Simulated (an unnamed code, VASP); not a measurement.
# Two plane-wave programs on TiTe2

```
Ti Te
1.0
     3.81516    0.00000    0.00000
    -1.90758    3.30402   -0.03304
     0.00000   -0.06768    6.76799
Ti Te
1 2
Direct
  0.00000 0.00000 0.00000
  0.33333 0.66667 0.24920
  0.66667 0.33333 0.75080
```

Change from the starting cell: strain e4 = -0.02, atoms carried along.

Alike in both runs: task single point; functional r2SCAN; k mesh 10 × 10 × 6; occupations gaussian, width 0.05 eV; no spin polarisation.

|  | VASP | unnamed code |
| --- | --- | --- |
| version | VASP 6.6.1 | unnamed code |
| potentials or method | VASP PAW PBE potentials, release 64 (Ti_sv, Te) | scalar-relativistic, plane waves, PAW |
| plane-wave cutoff (eV) | 520 | 500 |
| valence electrons in the cell | 24 | 44 |

|  | VASP | unnamed code | unnamed code less VASP |
| --- | --- | --- | --- |
| gap on the k mesh at the Fermi level (eV) | none | none | - |
| pressure (GPa) | 0.2 | 0.1 | -0.11 |
| traceless stress, the component that is largest in VASP (GPa) | 1.09 | 1.09 | -0.002 |
| rms of the force components (eV/Å) | 0.073 | 0.072 | -0.0011 |

VASP's potentials were made for PBE, not for r2SCAN. Atom by atom the forces differ by 0.009 eV/Å (rms over components). A gap of «none» marks a metal or a gap that the smearing closes. VASP's potentials hold 24 valence electrons a cell and the unnamed code's 44, so a difference there can come from the potentials and not from the codes.

Spin-orbit coupling is off throughout.

Run times:

- unnamed code: 13 s of wall time on 4 threads of an Arm Neoverse V2, started by `dft run input.yaml --threads 4 --pin off --max-ram 7168MiB --backend cpu --events-out ev --progress --plain --runs-dir out`.

Each time is that of a single run on a host shared with other jobs, which can slow it. A time includes anything else that the run computed. The unnamed code was a development build.
